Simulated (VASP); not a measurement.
# B3C (Pbam) in VASP: single point with PBE

Aim: the single point of B3C with PBE.

Everything below comes from runs of VASP 6.6.1. Logs are shortened: lines on timing, memory, paths and dates and some standing lists are left out, and cuts for length are marked.

### 1 The cell of the first run

The typed cell holds 8 atoms: a = 4.474 Å, b = 7.158 Å, c = 2.929 Å, α = 90.00°, β = 90.00°, γ = 90.00°.

The cell was generated, and may not be a known phase.

### 2 Single point, PBE

Input file INCAR:

```
PREC = Accurate ; ENCUT = 600
EDIFF = 1E-6 ; ISMEAR = 0
SIGMA = 0.2 ; LREAL = False
LASPH = True ; NELM = 120
ALGO = Normal ; ISIF = 2
LWAVE = False ; LCHARG = False
GGA = PE ; NBANDS = 23
GGA_COMPAT = False
```

Input file KPOINTS:

```
regular mesh
0
Gamma
  4 3 5
```

Input file POSCAR:

```
B3C
1.0
    4.4739232501      0.0000000000      0.0000000000
    0.0000000000      7.1579293067      0.0000000000
    0.0000000000      0.0000000000      2.9291598027
B C
6 2
Direct
    0.0000000000      0.5000000000      0.0000000000
    0.5000000000      0.0000000000      0.0000000000
    0.8305082600      1.0002248402      0.5000000000
    0.1694917400     -0.0002248402      0.5000000000
    0.6694917400      0.5002248402      0.5000000000
    0.3305082600      0.4997751598      0.5000000000
    0.0000000000      0.5000000000      0.5000000000
    0.5000000000      0.0000000000      0.5000000000
```

Potentials or basis: VASP PAW PBE potentials, release 64 (B, C).

Command:

```
cat potpaw_PBE.64/B/POTCAR potpaw_PBE.64/C/POTCAR > POTCAR
mpirun -np 1 vasp_std > vasp.out
```

OUTCAR:

```text
PREC = Accurate
   ENCUT = 600
   EDIFF = 1E-6
   ISMEAR = 0
   LREAL = False
   LASPH = True
   NELM = 120
   ISIF = 2
   GGA = PE

 ion  position               nearest neighbor table
   1  0.000  0.500  0.000-   7 1.46   7 1.46   5 2.08   5 2.08   6 2.08   6 2.08
   2  0.500  0.000  0.000-   8 1.46   8 1.46   3 2.08   3 2.08   4 2.08   4 2.08
   3  0.831  0.000  0.500-   8 1.48   4 1.52   2 2.08   2 2.08
   4  0.169  1.000  0.500-   8 1.48   3 1.52   2 2.08   2 2.08
   5  0.669  0.500  0.500-   7 1.48   6 1.52   1 2.08   1 2.08
   6  0.331  0.500  0.500-   7 1.48   5 1.52   1 2.08   1 2.08
   7  0.000  0.500  0.500-   1 1.46   1 1.46   6 1.48   5 1.48
   8  0.500  0.000  0.500-   2 1.46   2 1.46   4 1.48   3 1.48

  LATTYP: Found a simple orthorhombic cell.
 ALAT       =     2.9291598027
 B/A-ratio  =     1.5273742477
 C/A-ratio  =     2.4436800273

  Lattice vectors:

 A1 = (   0.0000000000,   0.0000000000,   2.9291598027)
 A2 = (   4.4739232501,   0.0000000000,   0.0000000000)
 A3 = (   0.0000000000,   7.1579293067,   0.0000000000)

Analysis of symmetry for initial positions (statically):
=====================================================================
 Subroutine PRICEL returns:
 Original cell was already a primitive cell.

 Routine SETGRP: Setting up the symmetry group for a
 simple orthorhombic supercell.

 Subroutine GETGRP returns: Found  8 space group operations
 (whereof  4 operations were pure point group operations)
 out of a pool of  8 trial point group operations.

The static configuration has the point symmetry C_2h.
 The point group associated with its full space group is D_2h.

Analysis of symmetry for dynamics (positions and initial velocities):
=====================================================================
 Subroutine PRICEL returns:
 Original cell was already a primitive cell.

 Routine SETGRP: Setting up the symmetry group for a
 simple orthorhombic supercell.

 Subroutine GETGRP returns: Found  8 space group operations
 (whereof  4 operations were pure point group operations)
 out of a pool of  8 trial point group operations.

The dynamic configuration has the point symmetry C_2h.
 The point group associated with its full space group is D_2h.

 Subroutine INISYM returns: Found  8 space group operations
 (whereof  4 operations are pure point group operations),
 and found     1 'primitive' translations

----------------------------------------------------------------------------------------

                                     Primitive cell

  volume of cell :      93.8035

  direct lattice vectors                    reciprocal lattice vectors
     4.473923250  0.000000000  0.000000000     0.223517469  0.000000000  0.000000000
     0.000000000  7.157929307  0.000000000     0.000000000  0.139705208  0.000000000
     0.000000000  0.000000000  2.929159803     0.000000000  0.000000000  0.341394826

  length of vectors
     4.473923250  7.157929307  2.929159803     0.223517469  0.139705208  0.341394826

  position of ions in fractional coordinates (direct lattice)
     0.000000000  0.500000000  0.000000000
     0.500000000  0.000000000  0.000000000
     0.830508260  0.000224840  0.500000000
     0.169491740  0.999775160  0.500000000
     0.669491740  0.500224840  0.500000000
     0.330508260  0.499775160  0.500000000
     0.000000000  0.500000000  0.500000000
     0.500000000  0.000000000  0.500000000

  ion indices of the primitive-cell ions
   primitive index   ion index
                 1           1
                 2           2
                 3           3
                 4           4
                 5           5
                 6           6
                 7           7
                 8           8

----------------------------------------------------------------------------------------

 KPOINTS: regular mesh

Automatic generation of k-mesh.
 Grid dimensions read from file:
 generate k-points for:    4    3    5

 Generating k-lattice:

  Cartesian coordinates                     Fractional coordinates (reciprocal lattice)
     0.055879367  0.000000000  0.000000000     0.250000000  0.000000000  0.000000000
     0.000000000  0.046568403  0.000000000     0.000000000  0.333333333  0.000000000
     0.000000000  0.000000000  0.068278965     0.000000000  0.000000000  0.200000000

  Length of vectors
     0.055879367  0.046568403  0.068278965

  Shift w.r.t. Gamma in fractional coordinates (k-lattice)
     0.000000000  0.000000000  0.000000000

 Subroutine IBZKPT returns following result:
 ===========================================

 Found     18 irreducible k-points:

 Following reciprocal coordinates:
            Coordinates               Weight
  0.000000  0.000000  0.000000      1.000000
  0.250000  0.000000  0.000000      2.000000
  0.500000  0.000000  0.000000      1.000000
  0.000000  0.333333  0.000000      2.000000
  0.250000  0.333333  0.000000      4.000000
  0.500000  0.333333  0.000000      2.000000
[... 10 lines left out ...]
  0.250000  0.333333  0.400000      8.000000
  0.500000  0.333333  0.400000      4.000000
   k-points           NKPTS =     18   k-points in BZ     NKDIM =     18   number of bands    NBANDS=     23
   number of dos      NEDOS =    301   number of ions     NIONS =      8
   total plane-waves  NPLWV =  51840
   dimension x,y,z NGX =    36 NGY =   60 NGZ =   24
   dimension x,y,z NGXF=    72 NGYF=  120 NGZF=   48
   ions per type =               6   2
   NGX,Y,Z   is equivalent  to a cutoff of  13.38, 13.94, 13.62 a.u.
   NGXF,Y,Z  is equivalent  to a cutoff of  26.75, 27.87, 27.24 a.u.
 SYSTEM =  unknown system
   PREC   = accura    normal or accurate (medium, high low for compatibility)
   ISTART =      0    job   : 0-new  1-cont  2-samecut
   ICHARG =      2    charge: 1-file 2-atom 10-const
   ISPIN  =      1    spin polarized calculation?
   LNONCOLLINEAR =      F non collinear calculations
   LSORBIT =      F    spin-orbit coupling
   LASPH  =      T    aspherical Exc in radial PAW
   ENCUT  =  600.0 eV  44.10 Ry    6.64 a.u.   8.94 14.30  5.85*2*pi/ulx,y,z
   NELM   =    120;   NELMIN=  2; NELMDL= -5     # of ELM steps
   EDIFF  = 0.1E-05   stopping-criterion for ELM
   LREAL  =      F    real-space projection
   EDIFFG = 0.1E-04   stopping-criterion for IOM
   NSW    =      0    number of steps for IOM
   IBRION =     -1    ionic relax: 0-MD 1-quasi-New 2-CG
   NFREE  =      0    steps in history (QN), initial steepest desc. (CG)
   ISIF   =      2    stress and relaxation
   ISYM   =      2    0-nonsym 1-usesym 2-fastsym
   POTIM  = 0.5000    time-step for ionic-motion
   TEBEG  =    0.0;   TEEND  =   0.0 temperature during run
   PSTRESS=    0.0 pullay stress
   NELECT =      26.0000    total number of electrons
   NUPDOWN=      -1.0000    fix difference up-down
   EMIN   =  10.00;   EMAX   =-10.00  energy-range for DOS
   EFERMI =   0.00;   METHOD = LEGACY
   ISMEAR =     0;   SIGMA  =   0.20  broadening in eV -4-tet -1-fermi 0-gaus
   EFERMI_NEDOS =   21; number of points for ismear=-14 and -15
   IALGO  =     38    algorithm
   IMIX   =      4    mixing-type and parameters
     AMIX     =   0.40;   BMIX     =  1.00
     AMIX_MAG =   1.60;   BMIX_MAG =  1.00
  volume/ion in A,a.u.               =      11.73        79.13
  Fermi-wavevector in a.u.,A,eV,Ry     =   1.067398  2.017089 15.501634  1.139338
  Thomas-Fermi vector in A             =   2.203013
   LORBIT       =      0    0 simple, 1 ext, 2 COOP (PROOUT), +10 PAW based schemes
   GGA     = PE    functional components
   LHFCALC =     F    Hartree Fock is set to
   AEXX    =    0.0000 exact exchange contribution
   IVDW    =     0    specifies the selected vdW correction
   LEPSILON=     F    determine dielectric tensor
   LRPA    =     F    only Hartree local field effects (RPA)
 non-spin polarized calculation
 Gauss-broadening in eV      SIGMA  =   0.20
  energy-cutoff  :      600.00
  volume of cell :       93.80
 maximum number of plane-waves:      3152
 NGX is ok and might be reduce to    36

 number of electron      26.0000001 magnetization

 Free energy of the ion-electron system (eV)
  ---------------------------------------------------
  ext. energy  EPLUGINS =         0.00000000
  ---------------------------------------------------
  free energy    TOTEN  =       -49.12743105 eV

  energy without entropy =      -49.05991132  energy(sigma->0) =      -49.09367118

 E-fermi :   3.0339     XC(G=0):  -9.1741

 val. band max:        3.0280697723   @ k =   0.0000   0.3333   0.4000
 cond. band min:       3.0550813622   @ k =   0.2500   0.3333   0.4000
 fundamental gap:      0.0270115899
 Fermi energy:         3.0339483426

 k-point     1 :       0.0000    0.0000    0.0000
  band No.  band energies     occupation
      1     -14.3463      2.00000
      2     -14.1765      2.00000
      3      -7.9460      2.00000
      4      -7.7883      2.00000
      5      -6.1086      2.00000
      6      -6.0806      2.00000
[... 15 lines left out ...]
     22       8.1539      0.00000
     23       8.2912      0.00000

 k-point     2 :       0.2500    0.0000    0.0000
  band No.  band energies     occupation
      1     -14.2697      2.00000
      2     -14.1455      2.00000
      3      -8.4345      2.00000
      4      -8.3331      2.00000
      5      -6.0659      2.00000
      6      -6.0456      2.00000
[... 15 lines left out ...]
     22       8.8395      0.00000
     23       8.9910      0.00000
[... 388 lines left out ...]
     22       9.7374      0.00000
     23       9.8465      0.00000

 k-point    18 :       0.5000    0.3333    0.4000
  band No.  band energies     occupation
      1     -13.2818      2.00000
      2     -13.2818      2.00000
      3      -8.3020      2.00000
      4      -8.3020      2.00000
      5      -7.0839      2.00000
      6      -7.0839      2.00000
[... 15 lines left out ...]
     22       8.2064      0.00000
     23      10.2241      0.00000

------------------------ aborting loop because EDIFF is reached ----------------------------------------

  FORCE on cell =-STRESS in cart. coord.  units (eV):
  Direction    XX          YY          ZZ          XY          YZ          ZX
  --------------------------------------------------------------------------------------
  -------------------------------------------------------------------------------------
  Total       -0.0529217      0.2711559     -0.0830163      0.0000000      0.0000000      0.0000000
  in kB       -0.9039112      4.6313822     -1.4179308      0.0000000      0.0000000      0.0000000
  external PRESSURE =       0.7698467 kB  Pullay stress =       0.0000000 kB

 VOLUME and BASIS-vectors are now :
 -----------------------------------------------------------------------------
  energy-cutoff  :      600.00
  volume of cell :       93.80
      direct lattice vectors                 reciprocal lattice vectors
     4.473923250  0.000000000  0.000000000     0.223517469  0.000000000  0.000000000
     0.000000000  7.157929307  0.000000000     0.000000000  0.139705208  0.000000000
     0.000000000  0.000000000  2.929159803     0.000000000  0.000000000  0.341394826

 POSITION                                       TOTAL-FORCE (eV/Angst)
 -----------------------------------------------------------------------------------
      0.00000      3.57896      0.00000         0.000000      0.000000      0.000000
      2.23696      0.00000      0.00000         0.000000      0.000000      0.000000
      3.71563      0.00161      1.46458         0.009818     -0.002822      0.000000
      0.75829      7.15632      1.46458        -0.009818      0.002822      0.000000
      2.99525      3.58057      1.46458        -0.009818     -0.002822      0.000000
      1.47867      3.57736      1.46458         0.009818      0.002822     -0.000000
      0.00000      3.57896      1.46458         0.000000      0.000000      0.000000
      2.23696      0.00000      1.46458         0.000000      0.000000      0.000000
 -----------------------------------------------------------------------------------
    total drift:                                0.000000     -0.000000      0.000000

  FREE ENERGIE OF THE ION-ELECTRON SYSTEM (eV)
  ---------------------------------------------------
  free  energy   TOTEN  =       -49.1274310469 eV

  energy  without entropy=      -49.0599113159  energy(sigma->0) =      -49.09367118
```

Wall time 63 s (1 thread of Intel Xeon (Emerald Rapids), shared host); peak memory 0.22 GiB.

Results:

```yaml
Free_energy: -49.1274 eV
Pressure: 0.1 GPa
Largest_force: 0.010 eV/Å
Band_gap_on_the_k_mesh: zero (bands 13 and 14 overlap by 3.65 eV)
```

Forces on the atoms (eV/Å):
```
B    0.000  0.000  0.000
B    0.000  0.000  0.000
B    0.010 -0.003  0.000
B   -0.010  0.003  0.000
B   -0.010 -0.003  0.000
B    0.010  0.003  0.000
C    0.000  0.000  0.000
C    0.000  0.000  0.000
```

Caveat: the k points lie up to 0.43 Å⁻¹ apart, too coarse for converged energies and pressures of a metal; this functional lacks dispersion, which binds layers or chains, so the pressure and a relaxed spacing across them are unreliable.

The gap in the log of VASP goes by the Fermi energy; the results here count the filled bands.